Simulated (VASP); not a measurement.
# HfN (F222) in VASP: a series of runs

Runs on HfN. Level: LDA. Tasks: single point.

Program: VASP 6.6.1. These are calculated values, not measurements. Logs are shortened: lines on timing, memory, paths and dates and some standing lists are left out, and cuts for length are marked.

### 1 The cell of the first run

Symmetry: F222, No. 22, orthorhombic system. Conventional cell: a = 4.541 Å, b = 4.910 Å, c = 5.278 Å, α = 90.00°, β = 90.00°, γ = 90.00°. Within 2.8 Å of Hf (site symmetry 222) lie 4 N at 2.13 Å. N (site symmetry 222) has 4 Hf at 2.13 Å within 2.8 Å.

### 2 Single point, LDA (strain +0.0750 x Voigt [1, -1, 0, 0, 0, 0])

The input, INCAR:

```
ALGO = Normal
EDIFF = 1E-6
ENCUT = 520
GGA = CA
ISIF = 2
ISMEAR = 0
LASPH = T
LCHARG = F
LREAL = F
LWAVE = F
NBANDS = 14
NELM = 60
PREC = Accurate
SIGMA = 0.15
```

The input, KPOINTS:

```
k-points
0
Gamma
  16 16 16
```

The input, POSCAR:

```
HfN
1.0
    0.0000000000      2.2707103500      2.4548220000
    2.6389336500      0.0000000000      2.4548220000
    2.6389336500      2.2707103500      0.0000000000
Hf N
1 1
Direct
    0.0000000000      0.0000000000      0.0000000000
    0.7500000000      0.7500000000      0.7500000000
```

Potentials or basis: VASP PAW LDA potentials, release 64 (Hf_pv, N).

Started as:

```sh
cat potpaw_LDA.64/Hf_pv/POTCAR potpaw_LDA.64/N/POTCAR > POTCAR
mpirun -np 1 vasp_std > vasp.out
```

OUTCAR:

```text
EDIFF = 1E-6
   ENCUT = 520
   GGA = CA
   ISIF = 2
   ISMEAR = 0
   LASPH = T
   LREAL = F
   NELM = 60
   PREC = Accurate

 ion  position               nearest neighbor table
   1  0.000  0.000  0.000-   2 2.13   2 2.13   2 2.13   2 2.13
   2  0.750  0.750  0.750-   1 2.13   1 2.13   1 2.13   1 2.13

  LATTYP: Found a face centered orthorhombic cell.
 ALAT       =     4.5414207000
 B/A-ratio  =     1.0810810811
 C/A-ratio  =     1.1621621622

  Lattice vectors:

 A1 = (  -2.6389336500,   0.0000000000,  -2.4548220000)
 A2 = (  -2.6389336500,   2.2707103500,   0.0000000000)
 A3 = (   0.0000000000,   2.2707103500,  -2.4548220000)

Analysis of symmetry for initial positions (statically):
=====================================================================
 Subroutine PRICEL returns:
 Original cell was already a primitive cell.

 Routine SETGRP: Setting up the symmetry group for a
 face centered orthorhombic supercell.

 Subroutine GETGRP returns: Found  4 space group operations
 (whereof  4 operations were pure point group operations)
 out of a pool of  8 trial point group operations.

The static configuration has the point symmetry D_2 .

Analysis of symmetry for dynamics (positions and initial velocities):
=====================================================================
 Subroutine PRICEL returns:
 Original cell was already a primitive cell.

 Routine SETGRP: Setting up the symmetry group for a
 face centered orthorhombic supercell.

 Subroutine GETGRP returns: Found  4 space group operations
 (whereof  4 operations were pure point group operations)
 out of a pool of  8 trial point group operations.

The dynamic configuration has the point symmetry D_2 .

 Subroutine INISYM returns: Found  4 space group operations
 (whereof  4 operations are pure point group operations),
 and found     1 'primitive' translations

----------------------------------------------------------------------------------------

                                     Primitive cell

  volume of cell :      29.4198

  direct lattice vectors                    reciprocal lattice vectors
     0.000000000  2.270710350  2.454822000    -0.189470470  0.220195412  0.203680756
     2.638933650  0.000000000  2.454822000     0.189470470 -0.220195412  0.203680756
     2.638933650  2.270710350  0.000000000     0.189470470  0.220195412 -0.203680756

  length of vectors
[... 91 lines left out ...]
   TEBEG  =    0.0;   TEEND  =   0.0 temperature during run
   PSTRESS=    0.0 pullay stress
   NELECT =      15.0000    total number of electrons
   NUPDOWN=      -1.0000    fix difference up-down
   EMIN   =  10.00;   EMAX   =-10.00  energy-range for DOS
   EFERMI =   0.00;   METHOD = LEGACY
   ISMEAR =     0;   SIGMA  =   0.15  broadening in eV -4-tet -1-fermi 0-gaus
   EFERMI_NEDOS =   21; number of points for ismear=-14 and -15
   IALGO  =     38    algorithm
   IMIX   =      4    mixing-type and parameters
     AMIX     =   0.40;   BMIX     =  1.00
     AMIX_MAG =   1.60;   BMIX_MAG =  1.00
  volume/ion in A,a.u.               =      14.71        99.27
  Fermi-wavevector in a.u.,A,eV,Ry     =   1.307852  2.471481 23.272441  1.710476
  Thomas-Fermi vector in A             =   2.438558
   LORBIT       =      0    0 simple, 1 ext, 2 COOP (PROOUT), +10 PAW based schemes
   GGA     = CA    functional components
   LHFCALC =     F    Hartree Fock is set to
   AEXX    =    0.0000 exact exchange contribution
   IVDW    =     0    specifies the selected vdW correction
   LEPSILON=     F    determine dielectric tensor
   LRPA    =     F    only Hartree local field effects (RPA)
 non-spin polarized calculation
 Gauss-broadening in eV      SIGMA  =   0.15
  energy-cutoff  :      520.00
  volume of cell :       29.42
 maximum number of plane-waves:       821
 NGX is ok and might be reduce to    28

 number of electron      15.0000001 magnetization

 Free energy of the ion-electron system (eV)
  ---------------------------------------------------
  ext. energy  EPLUGINS =         0.00000000
  ---------------------------------------------------
  free energy    TOTEN  =       -22.87401514 eV

  energy without entropy =      -22.86583116  energy(sigma->0) =      -22.86992315

 E-fermi :   5.6513     XC(G=0): -11.5425

 val. band max:        5.6432097841   @ k =   0.5000   0.2500   0.0625
 cond. band min:       5.6635105285   @ k =  -0.3750   0.1250   0.2500
 fundamental gap:      0.0203007444
 Fermi energy:         5.6513014122

 k-point     1 :       0.0000    0.0000    0.0000
  band No.  band energies     occupation
      1     -25.3274      2.00000
      2     -25.3114      2.00000
      3     -25.3016      2.00000
      4     -10.2884      2.00000
      5       0.0604      2.00000
      6       0.3120      2.00000
      7       0.4653      2.00000
      8       4.8901      2.00000
      9       7.0070      0.00000
     10       8.5109      0.00000
     11      10.9003      0.00000
     12      12.1221      0.00000
     13      13.2023      0.00000
     14      17.0133      0.00000
[... 377 lines left out ...]
      1     -25.3666      2.00000
      2     -25.3232      2.00000
      3     -25.3145      2.00000
      4     -10.1598      2.00000
      5      -0.0584      2.00000
      6       0.3249      2.00000
      7       0.4695      2.00000
      8       5.3994      1.98246
      9       6.9200      0.00000
     10       8.3699      0.00000
     11      11.0886      0.00000
     12      12.1739      0.00000
     13      13.1045      0.00000
     14      17.0074      0.00000

 [... further k-points ...]

------------------------ aborting loop because EDIFF is reached ----------------------------------------

  FORCE on cell =-STRESS in cart. coord.  units (eV):
  Direction    XX          YY          ZZ          XY          YZ          ZX
  --------------------------------------------------------------------------------------
  -------------------------------------------------------------------------------------
  Total       -3.9824944     -0.0093743     -1.4449578      0.0000000      0.0000000      0.0000000
  in kB     -216.8830163     -0.5105161    -78.6910848      0.0000000      0.0000000      0.0000000
  external PRESSURE =     -98.6948724 kB  Pullay stress =       0.0000000 kB

 VOLUME and BASIS-vectors are now :
 -----------------------------------------------------------------------------
  energy-cutoff  :      520.00
  volume of cell :       29.42
      direct lattice vectors                 reciprocal lattice vectors
     0.000000000  2.270710350  2.454822000    -0.189470470  0.220195412  0.203680756
     2.638933650  0.000000000  2.454822000     0.189470470 -0.220195412  0.203680756
     2.638933650  2.270710350  0.000000000     0.189470470  0.220195412 -0.203680756

 POSITION                                       TOTAL-FORCE (eV/Angst)
 -----------------------------------------------------------------------------------
      0.00000      0.00000      0.00000        -0.000000     -0.000000     -0.000000
      3.95840      3.40607      3.68223         0.000000      0.000000      0.000000
 -----------------------------------------------------------------------------------
    total drift:                               -0.000000      0.000000     -0.000000

  FREE ENERGIE OF THE ION-ELECTRON SYSTEM (eV)
  ---------------------------------------------------
  free  energy   TOTEN  =       -22.8740151360 eV

  energy  without entropy=      -22.8658311581  energy(sigma->0) =      -22.86992315
```

stdout:

```text
POSCAR found type information on POSCAR HfN
 POSCAR found :  2 types and       2 ions
 scaLAPACK will be used
 LDA part: xc-table for (Slater(with rela. corr.)+CA(PZ))
 , standard interpolation
 POSCAR, INCAR and KPOINTS ok, starting setup
 FFT: planning ... GRIDC
 FFT: planning ... GRID_SOFT
 FFT: planning ... GRID
 WAVECAR not read
 entering main loop
```

It took 5.3 min on 1 thread of Intel Xeon Platinum 8375C at 2.90GHz (Ice Lake), shared host; peak memory 0.37 GiB.

Results:

| Item | Value |
| --- | --- |
| Free energy | -22.8740 eV |
| Pressure | -9.9 GPa |
| Band gap on the k mesh | zero (an odd number of electrons rules out a gap without spin polarisation) |

Caveat: the cell differs from its parent crystal (strain +0.0750 x Voigt [1, -1, 0, 0, 0, 0]); the stress differs along the axes, from -22 to -0 GPa; spin-orbit coupling is left out, which moves the levels of the heavy elements; an odd number of electrons without spin polarisation forces a metal; a magnetic or distorted state may lie lower.

### 3 Single point, LDA (strain +0.0625 x Voigt [1, -1, 0, 0, 0, 0])

The input, INCAR:

```
SYSTEM = HfN
  ALGO = Normal
  EDIFF = 1E-7
  ENCUT = 520
  GGA = CA
  ISIF = 2
  ISMEAR = 0
  LASPH = .TRUE.
  LCHARG = .FALSE.
  LREAL = .FALSE.
  LWAVE = .FALSE.
  NBANDS = 14
  NELM = 100
  PREC = Accurate
  SIGMA = 0.15
```

The input, KPOINTS:

```
k-points
0
G
  16 16 16
  0 0 0
```

The input, POSCAR:

```
HfN
1.0
    0.0000000000      2.3013956250      2.4548220000
    2.6082483750      0.0000000000      2.4548220000
    2.6082483750      2.3013956250      0.0000000000
Hf N
1 1
Direct
    0.0000000000      0.0000000000      0.0000000000
    0.7500000000      0.7500000000      0.7500000000
```

Potentials or basis: VASP PAW LDA potentials, release 64 (Hf_pv, N).

Started as:

```sh
cat potpaw_LDA.64/Hf_pv/POTCAR potpaw_LDA.64/N/POTCAR > POTCAR
mpirun -np 1 vasp_std > vasp.out
```

Wall time 5.4 min (1 thread of Intel Xeon Platinum 8375C at 2.90GHz (Ice Lake), shared host); peak memory 0.37 GiB.

It converged, with:

```
Free energy            : -22.9171 eV
Pressure               : -9.9 GPa
Band gap on the k mesh : zero (an odd number of electrons rules out a gap without spin polarisation)
```

Stress tensor (GPa, compression positive):
```
-19.89   0.00   0.00
  0.00  -1.37   0.00
  0.00   0.00  -8.39
```

Levels at points of the mesh, in eV from the Fermi level:
| k point | band 4 | band 5 | band 6 | band 7 | band 8 | band 9 | band 10 | band 11 | band 12 | band 13 |
| --- | --- | --- | --- | --- | --- | --- | --- | --- | --- | --- |
| (0.00, 0.00, 0.00) | -15.94 | -5.58 | -5.38 | -5.24 | -0.72 | 1.46 | 2.74 | 5.47 | 6.49 | 7.41 |
| (0.50, 0.00, 0.00) | -14.81 | -5.72 | -5.14 | -4.57 | 1.40 | 2.54 | 2.84 | 3.93 | 5.23 | 5.58 |
| (0.50, 0.50, 0.00) | -14.40 | -6.95 | -3.85 | -3.43 | -1.10 | 1.59 | 4.33 | 4.54 | 4.79 | 10.06 |
| (0.50, 0.00, 0.50) | -14.51 | -6.79 | -3.86 | -3.67 | -0.68 | 1.99 | 4.06 | 4.46 | 4.73 | 11.18 |
| (0.00, 0.50, 0.50) | -14.35 | -7.07 | -3.50 | -3.30 | -1.48 | 1.76 | 4.04 | 4.51 | 4.53 | 8.89 |

Caveat: the cell differs from its parent crystal (strain +0.0625 x Voigt [1, -1, 0, 0, 0, 0]); the stress differs along the axes, from -20 to -1 GPa; spin-orbit coupling is left out, which moves the levels of the heavy elements; an odd number of electrons without spin polarisation forces a metal; a magnetic or distorted state may lie lower.

### 4 Single point, LDA (strain +0.0250 x Voigt [1, -1, 0, 0, 0, 0])

The input, INCAR:

```
ALGO = Normal
EDIFF = 1E-6
ENCUT = 520
ISIF = 2
ISMEAR = 0
LASPH = T
LCHARG = T
LELF = T
LREAL = F
LVHAR = T
LWAVE = F
NBANDS = 14
NELM = 100
PREC = Accurate
SIGMA = 0.15
```

The input, KPOINTS:

```
k-points
0
Gamma
  16 16 16
```

The input, POSCAR:

```
HfN
1.0
    0.0000000000      2.3934514500      2.4548220000
    2.5161925500      0.0000000000      2.4548220000
    2.5161925500      2.3934514500      0.0000000000
Hf N
1 1
Direct
    0.0000000000      0.0000000000      0.0000000000
    0.7500000000      0.7500000000      0.7500000000
```

Started as:

```sh
cat potpaw_LDA.64/Hf_pv/POTCAR potpaw_LDA.64/N/POTCAR > POTCAR
mpirun -np 1 vasp_std > vasp.out
```

Run time: 5 min. Hardware: 1 thread of Intel Xeon Platinum 8375C at 2.90GHz (Ice Lake), shared host; peak memory 0.37 GiB.

Results (log left out):

```yaml
Free_energy: -23.0026 eV
Pressure: -9.9 GPa
Band_gap_on_the_k_mesh: zero (an odd number of electrons rules out a gap without spin polarisation)
```

Stress tensor (GPa, compression positive):
```
-13.94   0.00   0.00
  0.00  -6.21   0.00
  0.00   0.00  -9.67
```

Levels at points of the mesh, in eV from the Fermi level:
```csv
k point,band 6,band 7,band 8,band 9,band 10,band 11
"(0.00, 0.00, 0.00)",-5.44,-5.38,-0.64,1.84,2.38,6.12
"(0.50, 0.00, 0.00)",-4.98,-4.75,1.51,2.59,2.68,4.17
"(0.50, 0.50, 0.00)",-3.67,-3.51,-1.11,2.00,3.98,4.55
"(0.50, 0.00, 0.50)",-3.69,-3.61,-0.94,2.11,3.91,4.57
"(0.00, 0.50, 0.50)",-3.55,-3.47,-1.27,2.00,3.94,4.56
```

Caveat: the cell differs from its parent crystal (strain +0.0250 x Voigt [1, -1, 0, 0, 0, 0]); the stress differs along the axes, from -14 to -6 GPa; spin-orbit coupling is left out, which moves the levels of the heavy elements; an odd number of electrons without spin polarisation forces a metal; a magnetic or distorted state may lie lower.

[end of part 1 of 2]

The gap in the log of VASP goes by the Fermi energy; the results here count the filled bands.